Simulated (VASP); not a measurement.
## CsCl: single point with HSE06

CsCl:

```
Cs Cl
1.0
     0.00000    3.90564    3.98961
     3.90564    0.00000    3.98961
     3.90564    3.90564    0.00000
Cs Cl
1 1
Direct
  0.00000 0.00000 0.00000
  0.25000 0.25000 0.25000
```

This cell differs from its parent crystal: uniaxial z strain +2.1%.

| Item | Value |
| --- | --- |
| Program | VASP 6.6.1 |
| Task | single point |
| Functional | HSE06 |
| Potentials or basis | VASP PAW PBE potentials, release 64 (Cs_sv, Cl) |
| Cutoff | 400 eV |
| k mesh | 4 × 4 × 4 |
| Occupations | gaussian, width 0.01 eV |
| Spin | no spin polarisation |

```yaml
Pressure: -0.2 GPa
Band_gap_on_the_k_mesh: 5.48 eV (least direct gap 5.70 eV)
```

Levels at points of the mesh, in eV from the valence-band top:
```tsv
k point	band 6	band 7	band 8	band 9	band 10	band 11
(0.00, 0.00, 0.00)	-0.22	-0.22	-0.22	5.48	8.99	9.12
(0.50, 0.00, 0.00)	-0.19	-0.13	-0.13	7.24	7.93	8.70
(0.50, 0.50, 0.00)	-0.37	0.00	0.00	7.13	7.42	10.01
(0.50, 0.00, 0.50)	-0.36	-0.01	0.00	7.17	7.46	10.04
```

It took 24 min on 1 thread of AMD EPYC 7R13, on a shared host, peak memory 0.29 GiB.

Caveat: the cell differs from its parent crystal (uniaxial z strain +2.1%); the PAW data sets were made with another functional, which shifts forces and pressure a little; spin-orbit coupling is left out, which moves the levels of the heavy elements. A k mesh can miss the band edges.
